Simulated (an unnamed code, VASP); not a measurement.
**Two plane-wave programs on MgHgO2**

INCAR

```
SYSTEM = MgHgO2
PREC = Accurate
ENCUT = 520
EDIFF = 1E-7
ISMEAR = -1
SIGMA = 0.02
LREAL = .FALSE.
LASPH = .TRUE.
NELM = 100
ALGO = Normal
ISIF = 2
LWAVE = .FALSE.
LCHARG = .FALSE.
GGA = PE
NBANDS = 21
```

Contents of KPOINTS:

```
Automatic mesh
0
G
  6 6 4
  0 0 0
```

The input POSCAR:

```
MgHgO2
1.0
    3.4812982855      0.0000000000      0.0000000000
    0.0000000000      3.4812982855      0.0000000000
    0.0000000000      0.0000000000      5.1035218756
Mg O Hg
1 2 1
Direct
    0.0000000000      0.0000000000      0.0000000000
    0.0000000000      0.5000000000      0.2015469214
    0.5000000000      0.0000000000      0.7984530786
    0.5000000000      0.5000000000      0.5000000000
```

Input for the unnamed code:

```yaml
crystal:
  lattice:
    - [3.4812982855, 0.0, 0.0]
    - [0.0, 3.4812982855, 0.0]
    - [0.0, 0.0, 5.1035218756]
  atoms:
    - { symbol: Mg, position: [0.0, 0.0, 0.0] }
    - { symbol: O, position: [0.0, 0.5, 0.2015469214] }
    - { symbol: Hg, position: [0.5, 0.5, 0.5] }
    - { symbol: O, position: [0.5, 0.0, 0.7984530786] }
kpoints:
  mp_grid: { grid: [6, 6, 4] }
hamiltonian:
  xc: pbe
scf:
  occupations: { method: fermi_dirac, width: 0.02 }
  n_extra_bands: 5
output:
  forces: true
  stress: true
  eigenvalues: true
```

Alike in both runs: task single point; functional PBE; k mesh 6 × 6 × 4; occupations fermi-dirac, width 0.02 eV; no spin polarisation.

|  | VASP | unnamed code |
| --- | --- | --- |
| version | VASP 6.6.1 | unnamed code |
| potentials or method | VASP PAW PBE potentials, release 64 (Mg, O, Hg) | plane waves, PAW |
| plane-wave cutoff (eV) | 520 | 420 |
| valence electrons in the cell | 26 | 42 |

|  | VASP | unnamed code | unnamed code less VASP |
| --- | --- | --- | --- |
| pressure (GPa) | -2.4 | -2.7 | -0.26 |
| rms of the force components (eV/Å) | 0.024 | 0.012 | -0.0120 |

VASP's potentials hold 26 valence electrons a cell and the unnamed code's 42, so a difference there can come from the potentials and not from the codes.

Neither program's run includes spin-orbit coupling.

Run times:

|  | unnamed code | VASP |
| --- | --- | --- |
| wall time | 2 s | not given |
| run on | 2 threads | 1 core |
| processor | Arm Neoverse V1 | Intel Xeon Platinum 8259CL (Skylake/Cascade Lake) |
| launch command | `dft run input.yaml --threads 2 --pin off --max-ram 2764MiB --backend cpu --events-out ev --progress --plain --runs-dir out` | `mpirun -np 1 vasp_std > vasp.out` |

Each time is that of a single run on a shared host, so it is rough. A time includes anything else that the run computed. The unnamed code was a development build.
